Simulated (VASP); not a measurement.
# MoSe4 (C2/c) in VASP: relaxation of the atoms with r2SCAN

Aim: the relaxation of the atoms of MoSe4 with r2SCAN.

All numbers are computed with VASP 6.6.1; they aren't measurements. Logs are shortened: lines on timing, memory, paths and dates and some standing lists are left out, and cuts for length are marked.

## Step 1: The cell of the first run

Symmetry: C2/c, No. 15, monoclinic system. Conventional cell: a = 5.878 Å, b = 12.323 Å, c = 6.438 Å, α = 90.00°, β = 110.64°, γ = 90.00°. Within 3.4 Å of Mo (site symmetry 2) lie 6 Se at 2.61 to 2.68 Å. Se (site symmetry 1) has 2 Se at 2.49 to 2.54 Å and 2 Mo at 2.61 to 2.68 Å within 3.3 Å. Se (site symmetry 1) has 3 Se at 2.47 to 2.54 Å and 1 Mo at 2.65 Å within 3.3 Å.

## Step 2: Relaxation of the atoms, r2SCAN

The input, POSCAR:

```
MoSe4
1.0
    5.8775420000      0.0000000000      0.0000000000
    2.9387710000     -6.1612970000      0.0000000000
    2.2695080000      0.0000000000     -6.0251610000
Mo Se
2 8
Direct
    0.0624100000      0.8751800000      0.7500000000
    0.9375900000      0.1248200000      0.2500000000
    0.3623600000      0.8228200000      0.3220300000
    0.8148200000      0.8228200000      0.1779700000
    0.6376400000      0.1771800000      0.6779700000
    0.1851800000      0.1771800000      0.8220300000
    0.4950300000      0.5577000000      0.8100400000
    0.9472700000      0.5577000000      0.6899600000
    0.5049700000      0.4423000000      0.1899600000
    0.0527300000      0.4423000000      0.3100400000
```

The input, INCAR.step1:

```
ALGO = Normal ; EDIFF = 1E-4
ENCUT = 520 ; GGA = PE
ISMEAR = -1 ; KPAR = 4
LASPH = True ; LCHARG = False
LREAL = False ; LWAVE = True
NELM = 80 ; PREC = Accurate
SIGMA = 0.0392
```

The input, INCAR.step2:

```
ALGO = Normal ; EDIFF = 1E-6
EDIFFG = -0.03 ; ENCUT = 520
IBRION = 2 ; ISIF = 2
ISMEAR = -1 ; ISTART = 1
KPAR = 4 ; LASPH = True
LCHARG = False ; LMIXTAU = True
LREAL = False ; LWAVE = False
METAGGA = R2SCAN ; NELM = 80
NSW = 80 ; PREC = Accurate
SIGMA = 0.0392
```

The input, KPOINTS:

```
k-points
0
Gamma
  4 4 3
```

Potentials or basis: VASP PAW PBE potentials, release 64 (Mo_sv, Se).

Command:

```console
$ cat potpaw_PBE.64/Mo_sv/POTCAR potpaw_PBE.64/Se/POTCAR > POTCAR
$ cp INCAR.step1 INCAR
$ mpirun -np 4 vasp_std > vasp.out
$ cp INCAR.step2 INCAR
$ mpirun -np 4 vasp_std > vasp.out
```

OUTCAR:

```text
EDIFF = 1E-6
   EDIFFG = -0.03
   ENCUT = 520
   IBRION = 2
   ISIF = 2
   ISMEAR = -1
   ISTART = 1
   LASPH = True
   LREAL = False
   METAGGA = R2SCAN
   NELM = 80
   NSW = 80
   PREC = Accurate

 ion  position               nearest neighbor table
   1  0.062  0.875  0.750-   5 2.61   6 2.61   7 2.65   8 2.65   3 2.68   4 2.68
   2  0.938  0.125  0.250-   3 2.61   4 2.61   9 2.65  10 2.65   5 2.68   6 2.68
   3  0.362  0.823  0.322-   4 2.49   9 2.54   2 2.61   1 2.68
   4  0.815  0.823  0.178-   3 2.49  10 2.54   2 2.61   1 2.68
   5  0.638  0.177  0.678-   6 2.49   7 2.54   1 2.61   2 2.68
   6  0.185  0.177  0.822-   5 2.49   8 2.54   1 2.61   2 2.68
   7  0.495  0.558  0.810-   9 2.47   8 2.49   5 2.54   1 2.65
   8  0.947  0.558  0.690-  10 2.47   7 2.49   6 2.54   1 2.65
   9  0.505  0.442  0.190-   7 2.47  10 2.49   3 2.54   2 2.65
  10  0.053  0.442  0.310-   8 2.47   9 2.49   4 2.54   2 2.65

  LATTYP: Found a base centered monoclinic cell.
 ALAT       =     5.8775420000
 B/A-ratio  =     2.0965556690
 C/A-ratio  =     1.0954270359
 COS(beta)  =    -0.3524946431

  Lattice vectors:

 A1 = (  -2.9387710000,  -6.1612970000,   0.0000000000)
 A2 = (  -2.9387710000,   6.1612970000,   0.0000000000)
 A3 = (   2.2695080000,   0.0000000000,  -6.0251610000)

Analysis of symmetry for initial positions (statically):
=====================================================================
 Subroutine PRICEL returns:
 Original cell was already a primitive cell.

 Routine SETGRP: Setting up the symmetry group for a
 base centered monoclinic supercell.

 Subroutine GETGRP returns: Found  4 space group operations
 (whereof  2 operations were pure point group operations)
 out of a pool of  4 trial point group operations.

The static configuration has the point symmetry S_2 .
 The point group associated with its full space group is C_2h.

Analysis of symmetry for dynamics (positions and initial velocities):
=====================================================================
 Subroutine PRICEL returns:
 Original cell was already a primitive cell.

 Routine SETGRP: Setting up the symmetry group for a
 base centered monoclinic supercell.

 Subroutine GETGRP returns: Found  4 space group operations
 (whereof  2 operations were pure point group operations)
 out of a pool of  4 trial point group operations.

The dynamic configuration has the point symmetry S_2 .
 The point group associated with its full space group is C_2h.

 Subroutine INISYM returns: Found  4 space group operations
 (whereof  2 operations are pure point group operations),
 and found     1 'primitive' translations

[... 109 lines left out ...]
   ISYM   =      2    0-nonsym 1-usesym 2-fastsym
   POTIM  = 0.5000    time-step for ionic-motion
   TEBEG  =    0.0;   TEEND  =   0.0 temperature during run
   PSTRESS=    0.0 pullay stress
   NELECT =      76.0000    total number of electrons
   NUPDOWN=      -1.0000    fix difference up-down
   EMIN   =  10.00;   EMAX   =-10.00  energy-range for DOS
   EFERMI =   0.00;   METHOD = LEGACY
   ISMEAR =    -1;   SIGMA  =   0.04  broadening in eV -4-tet -1-fermi 0-gaus
   EFERMI_NEDOS =   21; number of points for ismear=-14 and -15
   IALGO  =     38    algorithm
   IMIX   =      4    mixing-type and parameters
     AMIX     =   0.40;   BMIX     =  1.00
     AMIX_MAG =   1.60;   BMIX_MAG =  1.00
  volume/ion in A,a.u.               =      21.82       147.24
  Fermi-wavevector in a.u.,A,eV,Ry     =   1.151862  2.176704 18.052026  1.326786
  Thomas-Fermi vector in A             =   2.288517
   LORBIT       =      0    0 simple, 1 ext, 2 COOP (PROOUT), +10 PAW based schemes
   METAGGA = R2SCAN    functional components
   LHFCALC =     F    Hartree Fock is set to
   AEXX    =    0.0000 exact exchange contribution
   IVDW    =     0    specifies the selected vdW correction
   LEPSILON=     F    determine dielectric tensor
   LRPA    =     F    only Hartree local field effects (RPA)
 conjugate gradient relaxation of ions
 non-spin polarized calculation
  energy-cutoff  :      520.00
  volume of cell :      218.19
 maximum number of plane-waves:      5898
 NGX is ok and might be reduce to    48

--------------------------------------- Ionic step        1  -------------------------------------------

 number of electron      76.0000002 magnetization

 Free energy of the ion-electron system (eV)
  ---------------------------------------------------
  ext. energy  EPLUGINS =         0.00000000
  ---------------------------------------------------
  free energy    TOTEN  =      -163.00125684 eV

  energy without entropy =     -162.96072795  energy(sigma->0) =     -162.98099239

------------------------ aborting loop because EDIFF is reached ----------------------------------------

  FORCE on cell =-STRESS in cart. coord.  units (eV):
  Direction    XX          YY          ZZ          XY          YZ          ZX
  --------------------------------------------------------------------------------------
  -------------------------------------------------------------------------------------
  Total       12.9979512      2.0535993      0.6458043      0.0000000      0.0000000      3.6702562
  in kB       95.4440682     15.0795975      4.7421464      0.0000000      0.0000000     26.9507231
  external PRESSURE =      38.4219374 kB  Pullay stress =       0.0000000 kB
[... 113 lines left out ...]
  FREE ENERGIE OF THE ION-ELECTRON SYSTEM (eV)
  ---------------------------------------------------
  free  energy   TOTEN  =      -165.9273147895 eV

  energy  without entropy=     -165.8805674095  energy(sigma->0) =     -165.90394110

[... ionic steps 4 to 18 ...]

--------------------------------------- Ionic step       19  -------------------------------------------

 number of electron      76.0000003 magnetization

------------------------ aborting loop because EDIFF is reached ----------------------------------------
[... 83 lines left out ...]
--------------------------------------- Ionic step       21  -------------------------------------------

 number of electron      76.0000003 magnetization

 Free energy of the ion-electron system (eV)
  ---------------------------------------------------
  ext. energy  EPLUGINS =         0.00000000
  ---------------------------------------------------
  free energy    TOTEN  =      -166.16649642 eV

  energy without entropy =     -166.13817149  energy(sigma->0) =     -166.15233395

 E-fermi :   5.2042     XC(G=0): -10.7257

 val. band max:        5.1914390417   @ k =   0.2500   0.5000   0.3333
 cond. band min:       5.2268730145   @ k =   0.0000   0.0000   0.3333
 fundamental gap:      0.0354339727
 Fermi energy:         5.2041641023

 k-point     1 :       0.0000    0.0000    0.0000
  band No.  band energies     occupation
      1     -57.9099      2.00000
      2     -57.9078      2.00000
      3     -31.3767      2.00000
      4     -31.3705      2.00000
      5     -31.3683      2.00000
      6     -31.3557      2.00000
[... 842 lines left out ...]
  FREE ENERGIE OF THE ION-ELECTRON SYSTEM (eV)
  ---------------------------------------------------
  free  energy   TOTEN  =      -166.1664964173 eV

  energy  without entropy=     -166.1381714890  energy(sigma->0) =     -166.15233395

 reached required accuracy - stopping structural energy minimisation
```

Run time: 35 min. Hardware: 4 MPI ranks of Intel Xeon Platinum 8488C (Sapphire Rapids), shared host; peak memory 0.47 GiB.

What came out:

```
Free energy                  : -166.1665 eV
Energy gained by relaxing    : 316.5 meV/atom
Ionic steps                  : 21
Pressure after relaxing      : 7.4 GPa
Largest force after relaxing : 0.029 eV/Å
Band gap on the k mesh       : zero (bands 38 and 39 overlap by 0.56 eV)
```

Forces in eV/Å, atoms in the order of the input:
```
Mo   0.000 -0.002  0.000
Mo   0.000  0.002  0.000
Se  -0.018 -0.014 -0.018
Se   0.018 -0.014  0.018
Se   0.018  0.014  0.018
Se  -0.018  0.014 -0.018
Se  -0.012  0.010  0.004
Se   0.012  0.010 -0.004
Se   0.012 -0.010 -0.004
Se  -0.012 -0.010  0.004
```

Stress tensor (GPa, compression positive):
```
 8.55  0.00 -1.46
 0.00  6.64  0.00
-1.46  0.00  7.10
```

The path:
```
step  energy change (eV)  largest force (eV/Å)  pressure (GPa)
   1              0.0000                3.4034            3.84
   2             -2.7455                0.9286            4.61
   3             -2.9261                0.6411            6.50
   4             -3.0006                0.4312            6.67
   5             -3.0400                0.3714            7.31
   6             -3.0456                0.2883            7.08
   7             -3.0724                0.1835            6.79
   8             -3.0767                0.1767            6.63
   9             -3.0909                0.1556            6.93
  10             -3.0945                0.1785            7.16
  11             -3.1077                0.1417            7.15
  12             -3.1222                0.1640            7.13
  13             -3.1357                0.1595            6.96
  14             -3.1392                0.1955            6.85
  15             -3.1473                0.1539            7.00
  16             -3.1584                0.1041            7.41
  17             -3.1594                0.1279            7.56
  18             -3.1628                0.0786            7.54
  19             -3.1645                0.0446            7.51
  20             -3.1645                0.0482            7.51
  21             -3.1652                0.0291            7.43
```

Final structure:
```yaml
crystal:
  lattice:
    - [5.87754, 0.00000, 0.00000]
    - [2.93877, -6.16130, 0.00000]
    - [2.26951, 0.00000, -6.02516]
  atoms:
    - { symbol: Mo, position: [0.08417, 0.83165, 0.75000] }
    - { symbol: Mo, position: [0.91583, 0.16835, 0.25000] }
    - { symbol: Se, position: [0.31185, 0.87417, 0.34933] }
    - { symbol: Se, position: [0.81399, 0.87417, 0.15067] }
    - { symbol: Se, position: [0.68815, 0.12583, 0.65067] }
    - { symbol: Se, position: [0.18601, 0.12583, 0.84933] }
    - { symbol: Se, position: [0.48044, 0.55750, 0.79315] }
    - { symbol: Se, position: [0.96206, 0.55750, 0.70685] }
    - { symbol: Se, position: [0.51956, 0.44250, 0.20685] }
    - { symbol: Se, position: [0.03794, 0.44250, 0.29315] }
```

Caveat: the PAW data sets were made with another functional, which shifts forces and pressure a little.

The gap in the log of VASP goes by the Fermi energy; the results here count the filled bands.